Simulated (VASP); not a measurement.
Set up this calculation in VASP 6.6.1, as the native input.

| Item | Value |
| --- | --- |
| Task | single point |
| Functional | PBE |
| Dispersion | D3(BJ) |
| Potentials or basis | VASP PAW PBE potentials, release 64 (W_sv, S, Hf_pv, Cl) |
| Cutoff | 400 eV |
| k mesh | 1 × 1 × 1 |
| Occupations | gaussian, width 0.03 eV |
| Spin | no spin polarisation |
| Dipole correction | yes |
| Further INCAR settings | LREAL = Auto; ALGO = Normal; EDIFF = 1e-06; NBANDS = 259; NELMDL = -8 |

The structure of HfW16S32Cl4 lies in POSCAR:

```
HfW16S32Cl4
1.0
   12.6120000000      0.0000000000      0.0000000000
   -6.3060000000     10.9223123925      0.0000000000
    0.0000000000      0.0000000000     18.6400000000
W S Hf Cl
16 32 1 4
Direct
    0.0009792100      0.0006600400      0.2162299800
    0.0009508000      0.2505661700      0.2162100000
    0.0009734200      0.5004999400      0.2162414000
    0.0009014400      0.7505443000      0.2165573500
    0.2509379000      0.0005688000      0.2165380600
    0.2508477800      0.2505311400      0.2162355600
    0.2508507200      0.5004958000      0.2162349000
    0.2509338200      0.7505477000      0.2165377100
    0.5009611900      0.0005643500      0.2165430800
    0.5009682700      0.2506087400      0.2165659300
    0.5007294000      0.5004546400      0.2166382800
    0.5009733700      0.7505405700      0.2165629300
    0.7510132600      0.0006560100      0.2162427400
    0.7510111900      0.2505378500      0.2162446500
    0.7510564100      0.5004631800      0.2166467400
    0.7510539200      0.7507789700      0.2166436500
    0.1675027700      0.0839948300      0.3008485500
    0.1677285100      0.0837869400      0.1318427200
    0.1675272000      0.3338533900      0.3007518600
    0.1676251400      0.3339007200      0.1317028900
    0.1675094700      0.5836874300      0.3008486500
    0.1677178300      0.5841169100      0.1318468300
    0.1675575600      0.8338711000      0.3010785500
    0.1675740300      0.8338799600      0.1320851000
    0.4176396700      0.0839492300      0.3010804000
    0.4176380600      0.0839342400      0.1320925000
    0.4170440300      0.3335867200      0.3008442000
    0.4178023300      0.3340316200      0.1319745600
    0.4170402700      0.5836369800      0.3008391700
    0.4178045100      0.5839541400      0.1319692700
    0.4176358000      0.8338576800      0.3010801800
    0.4176314000      0.8338722800      0.1320902000
    0.6678270500      0.0840017200      0.3008545900
    0.6673973700      0.0837887500      0.1318574900
    0.6678657000      0.3335938500      0.3008493200
    0.6675662000      0.3340413900      0.1319770100
    0.6675977400      0.5838962700      0.3011070500
    0.6676156500      0.5838991700      0.1323212300
    0.6678712900      0.8344573400      0.3008509500
    0.6675624000      0.8337072000      0.1319749600
    0.9176709100      0.0839918900      0.3007510400
    0.9176028300      0.0838840600      0.1317043500
    0.9176640100      0.3338563700      0.3007562000
    0.9176034100      0.3339022300      0.1317096200
    0.9179294600      0.5836516000      0.3008461700
    0.9174727300      0.5839518100      0.1319742900
    0.9179349500      0.8344819300      0.3008328700
    0.9174727900      0.8337041400      0.1319665300
    0.6673824000      0.5840511700      0.5081104200
    0.8696539900      0.6858715400      0.4711860400
    0.5669210500      0.3816431900      0.4714271000
    0.5650469400      0.6841317000      0.4714748100
    0.6679612300      0.5844885000      0.6319597200
```

These files were run (other wordings do the same):

INCAR

```
SYSTEM = HfW16S32Cl4
PREC     = Accurate       ! precision mode
ENCUT    = 400            ! plane-wave cutoff, eV
EDIFF    = 1E-6           ! SCF threshold, eV
ISMEAR   = 0              ! smearing method
SIGMA    = 0.03           ! smearing width, eV
LREAL    = Auto         
LASPH    = .TRUE.         ! aspherical terms in the spheres
NELM     = 120            ! most SCF steps
ALGO     = Normal         ! electronic algorithm
ISIF     = 2              ! what is computed and relaxed
LWAVE    = .FALSE.        ! write WAVECAR
LCHARG   = .FALSE.        ! write CHGCAR
LDIPOL   = .TRUE.       
IDIPOL   = 3            
DIPOL    = 0.5 0.5 0.244
GGA      = PE             ! functional
IVDW     = 12             ! dispersion correction
NBANDS   = 259            ! bands
GGA_COMPAT= .FALSE.      
NELMDL   = -8
```

KPOINTS

```
Automatic mesh
0
G
  1 1 1
  0 0 0
```

Potentials or basis: VASP PAW PBE potentials, release 64 (W_sv, S, Hf_pv, Cl).

Run with:

```sh
$ cat potpaw_PBE.64/W_sv/POTCAR potpaw_PBE.64/S/POTCAR potpaw_PBE.64/Hf_pv/POTCAR potpaw_PBE.64/Cl/POTCAR > POTCAR
$ mpirun -np 1 vasp_gam > vasp.out
```

It gave:

```yaml
Largest_force: 0.100 eV/Å
Band_gap_on_the_k_mesh: 2.41 eV
Dispersion_energy_per_atom: -0.299 eV
```

Caveat: the k points lie up to 0.58 Å⁻¹ apart; spin-orbit coupling is left out, which moves the levels of the heavy elements.

Run time: 28 min on 1 thread of AMD EPYC 7R43 64-Core Processor (Zen 3), on a shared host, peak memory 1.6 GiB.
